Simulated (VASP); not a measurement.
# Sn2As in VASP: notebook

The runs below take Sn2As through single point, with PBE.

Everything below comes from runs of VASP 6.6.1. Logs are shortened: lines on timing, memory, paths and dates and some standing lists are left out, and cuts for length are marked.

## Step 1: The cell of the first run

The cell holds a sheet with vacuum, 3 atoms: a = 3.731 Å, b = 3.731 Å, c = 31.283 Å, α = 90.00°, β = 90.00°, γ = 120.00°.

The cell was generated, and may not be a known phase.

## Step 2: Single point, PBE

Input file INCAR:

```
SYSTEM = Sn2As
PREC     = Accurate       ! precision mode
ENCUT    = 400            ! plane-wave cutoff, eV
EDIFF    = 1E-6           ! SCF threshold, eV
ISMEAR   = 0              ! smearing method
SIGMA    = 0.1            ! smearing width, eV
LREAL    = .FALSE.        ! projectors in reciprocal space
LASPH    = .TRUE.         ! aspherical terms in the spheres
NELM     = 120            ! most SCF steps
ALGO     = Normal         ! electronic algorithm
ISIF     = 2              ! what is computed and relaxed
LWAVE    = .FALSE.        ! write WAVECAR
LCHARG   = .FALSE.        ! write CHGCAR
LDIPOL   = .TRUE.       
IDIPOL   = 3            
DIPOL    = 0.5 0.5 0.272
GGA      = PE             ! functional
NBANDS   = 24             ! bands
GGA_COMPAT= .FALSE.      
NELMDL   = -8
```

Input file KPOINTS:

```
regular mesh
0
G
  12 12 1
  0 0 0
```

Input file POSCAR:

```
Sn2As
1.0
    3.7314595181      0.0000002995      0.0000000000
   -1.8657300184      3.2315385862      0.0000000000
    0.0000000000      0.0000000000     31.2831081153
Sn As
2 1
Direct
    0.3333333333      0.6666666667      0.2118154996
    0.6666666667      0.3333333333      0.3316087644
    0.0000000000      0.0000000000      0.2717121320
```

Potentials or basis: VASP PAW PBE potentials, release 64 (Sn_d, As).

The run is started by

```sh
cat potpaw_PBE.64/Sn_d/POTCAR potpaw_PBE.64/As/POTCAR > POTCAR
mpirun -np 1 vasp_std > vasp.out
```

OUTCAR:

```text
SYSTEM = Sn2As
   PREC = Accurate
   ENCUT = 400
   EDIFF = 1E-6
   ISMEAR = 0
   LREAL = .FALSE.
   LASPH = .TRUE.
   NELM = 120
   ISIF = 2
   GGA = PE
   NELMDL = -8

 ion  position               nearest neighbor table
   1  0.333  0.667  0.212-   3 2.86   3 2.86   3 2.86
   2  0.667  0.333  0.332-   3 2.86   3 2.86   3 2.86
   3  0.000  0.000  0.272-   1 2.86   2 2.86   1 2.86   2 2.86   1 2.86   2 2.86

  LATTYP: Found a hexagonal cell.
 ALAT       =     3.7314595181
 C/A-ratio  =     8.3836118183

  Lattice vectors:

 A1 = (   3.7314595181,   0.0000002995,   0.0000000000)
 A2 = (  -1.8657300184,   3.2315385862,   0.0000000000)
 A3 = (   0.0000000000,   0.0000000000,  31.2831081153)

Analysis of symmetry for initial positions (statically):
=====================================================================
 Subroutine PRICEL returns:
 Original cell was already a primitive cell.

 Routine SETGRP: Setting up the symmetry group for a
 hexagonal supercell.

 Subroutine GETGRP returns: Found 12 space group operations
 (whereof  6 operations were pure point group operations)
 out of a pool of 24 trial point group operations.

The static configuration has the point symmetry C_3v.
 The point group associated with its full space group is D_3d.

Analysis of symmetry for dynamics (positions and initial velocities):
=====================================================================
 Subroutine PRICEL returns:
 Original cell was already a primitive cell.

 Routine SETGRP: Setting up the symmetry group for a
 hexagonal supercell.

 Subroutine GETGRP returns: Found 12 space group operations
 (whereof  6 operations were pure point group operations)
 out of a pool of 24 trial point group operations.

The dynamic configuration has the point symmetry C_3v.
 The point group associated with its full space group is D_3d.

 Subroutine INISYM returns: Found 12 space group operations
 (whereof  6 operations are pure point group operations),
 and found     1 'primitive' translations

----------------------------------------------------------------------------------------

                                     Primitive cell

  volume of cell :     377.2229

  direct lattice vectors                    reciprocal lattice vectors
     3.731459518  0.000000300  0.000000000     0.267991639  0.154725074  0.000000000
    -1.865730018  3.231538586  0.000000000    -0.000000025  0.309450105  0.000000000
     0.000000000  0.000000000 31.283108115     0.000000000  0.000000000  0.031966133

  length of vectors
     3.731459518  3.731459518 31.283108115     0.309450105  0.309450105  0.031966133

  position of ions in fractional coordinates (direct lattice)
     0.333333333  0.666666667  0.211815500
     0.666666667  0.333333333  0.331608764
     0.000000000  0.000000000  0.271712132

  ion indices of the primitive-cell ions
   primitive index   ion index
                 1           1
                 2           2
                 3           3

----------------------------------------------------------------------------------------

 KPOINTS: regular mesh

Automatic generation of k-mesh.
 Grid dimensions read from file:
 generate k-points for:   12   12    1

 Generating k-lattice:

  Cartesian coordinates                     Fractional coordinates (reciprocal lattice)
     0.022332637  0.012893756  0.000000000     0.083333333  0.000000000  0.000000000
    -0.000000002  0.025787509  0.000000000     0.000000000  0.083333333  0.000000000
     0.000000000  0.000000000  0.031966133     0.000000000  0.000000000  1.000000000

  Length of vectors
     0.025787509  0.025787509  0.031966133

  Shift w.r.t. Gamma in fractional coordinates (k-lattice)
     0.000000000  0.000000000  0.000000000

 Subroutine IBZKPT returns following result:
 ===========================================

 Found     19 irreducible k-points:

 Following reciprocal coordinates:
            Coordinates               Weight
  0.000000  0.000000  0.000000      1.000000
  0.083333  0.000000  0.000000      6.000000
  0.166667  0.000000  0.000000      6.000000
  0.250000  0.000000  0.000000      6.000000
  0.333333  0.000000  0.000000      6.000000
  0.416667  0.000000  0.000000      6.000000
[... 11 lines left out ...]
  0.333333  0.250000  0.000000     12.000000
  0.333333  0.333333  0.000000      2.000000
   k-points           NKPTS =     19   k-points in BZ     NKDIM =     19   number of bands    NBANDS=     24
   number of dos      NEDOS =    301   number of ions     NIONS =      3
   total plane-waves  NPLWV = 120960
   dimension x,y,z NGX =    24 NGY =   24 NGZ =  210
   dimension x,y,z NGXF=    48 NGYF=   48 NGZF=  420
   ions per type =               2   1
   NGX,Y,Z   is equivalent  to a cutoff of  10.69, 10.69, 11.16 a.u.
   NGXF,Y,Z  is equivalent  to a cutoff of  21.39, 21.39, 22.32 a.u.
 SYSTEM =  Sn2As
   PREC   = accura    normal or accurate (medium, high low for compatibility)
   ISTART =      0    job   : 0-new  1-cont  2-samecut
   ICHARG =      2    charge: 1-file 2-atom 10-const
   ISPIN  =      1    spin polarized calculation?
   LNONCOLLINEAR =      F non collinear calculations
   LSORBIT =      F    spin-orbit coupling
   LASPH  =      T    aspherical Exc in radial PAW
   ENCUT  =  400.0 eV  29.40 Ry    5.42 a.u.   6.09  6.09 51.01*2*pi/ulx,y,z
   NELM   =    120;   NELMIN=  2; NELMDL= -8     # of ELM steps
   EDIFF  = 0.1E-05   stopping-criterion for ELM
   LREAL  =      F    real-space projection
   EDIFFG = 0.1E-04   stopping-criterion for IOM
   NSW    =      0    number of steps for IOM
   IBRION =     -1    ionic relax: 0-MD 1-quasi-New 2-CG
   NFREE  =      0    steps in history (QN), initial steepest desc. (CG)
   ISIF   =      2    stress and relaxation
   ISYM   =      2    0-nonsym 1-usesym 2-fastsym
   POTIM  = 0.5000    time-step for ionic-motion
   TEBEG  =    0.0;   TEEND  =   0.0 temperature during run
   PSTRESS=    0.0 pullay stress
   NELECT =      33.0000    total number of electrons
   NUPDOWN=      -1.0000    fix difference up-down
   EMIN   =  10.00;   EMAX   =-10.00  energy-range for DOS
   EFERMI =   0.00;   METHOD = LEGACY
   ISMEAR =     0;   SIGMA  =   0.10  broadening in eV -4-tet -1-fermi 0-gaus
   EFERMI_NEDOS =   21; number of points for ismear=-14 and -15
   IALGO  =     38    algorithm
   IMIX   =      4    mixing-type and parameters
     AMIX     =   0.40;   BMIX     =  1.00
     AMIX_MAG =   1.60;   BMIX_MAG =  1.00
  volume/ion in A,a.u.               =     125.74       848.54
  Fermi-wavevector in a.u.,A,eV,Ry     =   0.726742  1.373343  7.185967  0.528154
  Thomas-Fermi vector in A             =   1.817791
   LORBIT       =      0    0 simple, 1 ext, 2 COOP (PROOUT), +10 PAW based schemes
   GGA     = PE    functional components
   LHFCALC =     F    Hartree Fock is set to
   AEXX    =    0.0000 exact exchange contribution
   IVDW    =     0    specifies the selected vdW correction
   LEPSILON=     F    determine dielectric tensor
   LRPA    =     F    only Hartree local field effects (RPA)
 non-spin polarized calculation
 Gauss-broadening in eV      SIGMA  =   0.10
  energy-cutoff  :      400.00
  volume of cell :      377.22
 maximum number of plane-waves:      6908
   NGX = 13   NGY = 13   NGZ =103

 dipolmoment           0.000000      0.000000     -0.000007 electrons x Angstroem

 number of electron      33.0000020 magnetization

 dipolmoment           0.000000      0.000000      0.000003 electrons x Angstroem

 Free energy of the ion-electron system (eV)
  ---------------------------------------------------
  ext. energy  EPLUGINS =         0.00000000
  ---------------------------------------------------
  free energy    TOTEN  =       -11.83379198 eV

  energy without entropy =      -11.82838745  energy(sigma->0) =      -11.83108971

 E-fermi :  -1.8054     XC(G=0):  -2.5683

 val. band max:       -1.8866652741   @ k =   0.3333   0.0833   0.0000
 cond. band min:      -1.7253151742   @ k =   0.3333   0.0000   0.0000
 fundamental gap:      0.1613500999
 Fermi energy:        -1.8053582891

 k-point     1 :       0.0000    0.0000    0.0000
  band No.  band energies     occupation
      1     -23.2840      2.00000
      2     -23.2840      2.00000
      3     -23.2809      2.00000
      4     -23.2809      2.00000
      5     -23.2788      2.00000
      6     -23.2732      2.00000
[... 16 lines left out ...]
     23       2.5762      0.00000
     24       3.0812      0.00000

 k-point     2 :       0.0833    0.0000    0.0000
  band No.  band energies     occupation
      1     -23.2851      2.00000
      2     -23.2819      2.00000
      3     -23.2807      2.00000
      4     -23.2775      2.00000
      5     -23.2764      2.00000
      6     -23.2713      2.00000
[... 16 lines left out ...]
     23       2.7237      0.00000
     24       2.9108      0.00000

 k-point     3 :       0.1667    0.0000    0.0000
  band No.  band energies     occupation
      1     -23.2888      2.00000
      2     -23.2853      2.00000
      3     -23.2721      2.00000
      4     -23.2698      2.00000
      5     -23.2685      2.00000
      6     -23.2664      2.00000
[... 16 lines left out ...]
     23       2.9077      0.00000
     24       3.0310      0.00000

 k-point     4 :       0.2500    0.0000    0.0000
  band No.  band energies     occupation
      1     -23.2947      2.00000
      2     -23.2902      2.00000
      3     -23.2710      2.00000
      4     -23.2642      2.00000
      5     -23.2620      2.00000
      6     -23.2590      2.00000
[... 16 lines left out ...]
     23       3.1498      0.00000
     24       3.3252      0.00000

 k-point     5 :       0.3333    0.0000    0.0000
  band No.  band energies     occupation
      1     -23.3011      2.00000
      2     -23.2953      2.00000
      3     -23.2775      2.00000
      4     -23.2680      2.00000
      5     -23.2632      2.00000
      6     -23.2558      2.00000
[... 16 lines left out ...]
     23       3.3924      0.00000
     24       3.6955      0.00000

 k-point     6 :       0.4167    0.0000    0.0000
  band No.  band energies     occupation
      1     -23.3062      2.00000
      2     -23.2992      2.00000
      3     -23.2823      2.00000
      4     -23.2723      2.00000
      5     -23.2642      2.00000
      6     -23.2556      2.00000
[... 16 lines left out ...]
     23       3.2943      0.00000
     24       4.1085      0.00000
[... 244 lines left out ...]
 k-point    16 :       0.4167    0.1667    0.0000
  band No.  band energies     occupation
      1     -23.3001      2.00000
      2     -23.2890      2.00000
      3     -23.2760      2.00000
      4     -23.2690      2.00000
      5     -23.2683      2.00000
      6     -23.2613      2.00000
[... 16 lines left out ...]
     23       3.7288      0.00000
     24       5.1041      0.00000

 k-point    17 :       0.2500    0.2500    0.0000
  band No.  band energies     occupation
      1     -23.2952      2.00000
      2     -23.2822      2.00000
      3     -23.2684      2.00000
      4     -23.2683      2.00000
      5     -23.2648      2.00000
      6     -23.2625      2.00000
[... 16 lines left out ...]
     23       4.3394      0.00000
     24       4.4466      0.00000

 k-point    18 :       0.3333    0.2500    0.0000
  band No.  band energies     occupation
      1     -23.2957      2.00000
      2     -23.2806      2.00000
      3     -23.2713      2.00000
      4     -23.2679      2.00000
      5     -23.2640      2.00000
      6     -23.2599      2.00000
[... 16 lines left out ...]
     23       4.7436      0.00000
     24       5.0919      0.00000

 k-point    19 :       0.3333    0.3333    0.0000
  band No.  band energies     occupation
      1     -23.2944      2.00000
      2     -23.2755      2.00000
      3     -23.2725      2.00000
      4     -23.2724      2.00000
      5     -23.2513      2.00000
      6     -23.2510      2.00000
[... 16 lines left out ...]
     23       5.5667      0.00000
     24       5.5667      0.00000

------------------------ aborting loop because EDIFF is reached ----------------------------------------

 vacuum level on the upper side and lower side of the slab       (xc-potential included)        -0.006        -0.006

  FORCE on cell =-STRESS in cart. coord.  units (eV):
  Direction    XX          YY          ZZ          XY          YZ          ZX
  --------------------------------------------------------------------------------------
  -------------------------------------------------------------------------------------
  Total       -0.0027523     -0.0027523      0.0290577     -0.0000000     -0.0000000      0.0000000
  in kB       -0.0116898     -0.0116898      0.1234167     -0.0000000     -0.0000000      0.0000000
  external PRESSURE =       0.0333457 kB  Pullay stress =       0.0000000 kB

 VOLUME and BASIS-vectors are now :
 -----------------------------------------------------------------------------
  energy-cutoff  :      400.00
  volume of cell :      377.22
      direct lattice vectors                 reciprocal lattice vectors
     3.731459518  0.000000300  0.000000000     0.267991639  0.154725074  0.000000000
    -1.865730018  3.231538586  0.000000000    -0.000000025  0.309450105  0.000000000
     0.000000000  0.000000000 31.283108115     0.000000000  0.000000000  0.031966133

 POSITION                                       TOTAL-FORCE (eV/Angst)
 -----------------------------------------------------------------------------------
     -0.00000      2.15436      6.62625         0.000000      0.000000     -0.017775
      1.86573      1.07718     10.37375        -0.000000     -0.000000      0.017775
      0.00000      0.00000      8.50000         0.000000      0.000000     -0.000000
 -----------------------------------------------------------------------------------
    total drift:                                0.000000      0.000000      0.000082

  FREE ENERGIE OF THE ION-ELECTRON SYSTEM (eV)
  ---------------------------------------------------
  free  energy   TOTEN  =       -11.8337919808 eV

  energy  without entropy=      -11.8283874466  energy(sigma->0) =      -11.83108971

 vacuum level on the upper side and lower side of the slab         2.254         2.254
```

It took 3.1 min on 1 thread of Intel Xeon 8481C, shared host; peak memory 0.39 GiB.

Results:

| Item | Value |
| --- | --- |
| Free energy | -11.8338 eV |
| Largest force | 0.018 eV/Å |
| Band gap on the k mesh | zero (an odd number of electrons rules out a gap without spin polarisation) |

Forces on the atoms (eV/Å):
```
Sn   0.000  0.000 -0.018
Sn   0.000  0.000  0.018
As   0.000  0.000  0.000
```

Levels at points of the mesh, in eV from the Fermi level:
```csv
k point,band 12,band 13,band 14,band 15,band 16,band 17,band 18,band 19,band 20,band 21
"(0.00, 0.00, 0.00)",-8.73,-5.84,-1.70,0.34,0.34,1.43,3.51,3.78,3.79,3.79
"(0.50, 0.00, 0.00)",-7.44,-5.66,-4.45,-1.79,-1.42,-1.14,1.26,2.21,2.38,4.26
```

Caveat: spin-orbit coupling is left out, which moves the levels of the heavy elements.

## Step 3: Single point, PBE

This run uses another cell than the first one.

Input file INCAR:

```
SYSTEM = Sn2As
PREC = Accurate
ENCUT = 400
EDIFF = 1E-6
ISMEAR = 0
SIGMA = 0.1
LREAL = .False.
LASPH = .True.
NELM = 120
ALGO = Normal
ISIF = 2
LWAVE = .False.
LCHARG = .False.
LDIPOL = .True.
IDIPOL = 3
DIPOL = 0.5 0.5 0.298
GGA = PE
NBANDS = 24
GGA_COMPAT = .False.
NELMDL = -8
```

Input file KPOINTS:

```
Automatic mesh
0
Gamma
  12 12 1
  0 0 0
```

Input file POSCAR:

```
Sn2As
1.0
    3.7304739023      0.0000002994      0.0000000000
   -1.8652372104      3.2306850179      0.0000000000
    0.0000000000      0.0000000000     28.4949321600
Sn As
2 1
Direct
    0.3333333333      0.6666666667      0.2326456836
    0.6666666667      0.3333333333      0.3639516308
    0.0000000000      0.0000000000      0.2982986572
```

Potentials or basis: VASP PAW PBE potentials, release 64 (Sn_d, As).

The run is started by

```sh
cat potpaw_PBE.64/Sn_d/POTCAR potpaw_PBE.64/As/POTCAR > POTCAR
mpirun -np 1 vasp_std > vasp.out
```

It took 2.4 min on 1 thread of Intel Xeon 8481C, shared host; peak memory 0.37 GiB.

It converged, with:

| Quantity | Value |
| --- | --- |
| Free energy | -11.8337 eV |
| Largest force | 0.035 eV/Å |
| Band gap on the k mesh | zero (an odd number of electrons rules out a gap without spin polarisation) |

Forces on the atoms (eV/Å):
```
Sn   0.000  0.000 -0.035
Sn   0.000  0.000  0.035
As   0.000  0.000  0.000
```

Levels at points of the mesh, in eV from the Fermi level:
```csv
k point,band 14,band 15,band 16,band 17,band 18,band 19
"(0.00, 0.00, 0.00)",-1.70,0.33,0.33,1.44,3.51,3.78
"(0.50, 0.00, 0.00)",-4.46,-1.79,-1.44,-1.14,1.25,2.21
```

Caveat: spin-orbit coupling is left out, which moves the levels of the heavy elements.

The gap in the log of VASP goes by the Fermi energy; the results here count the filled bands.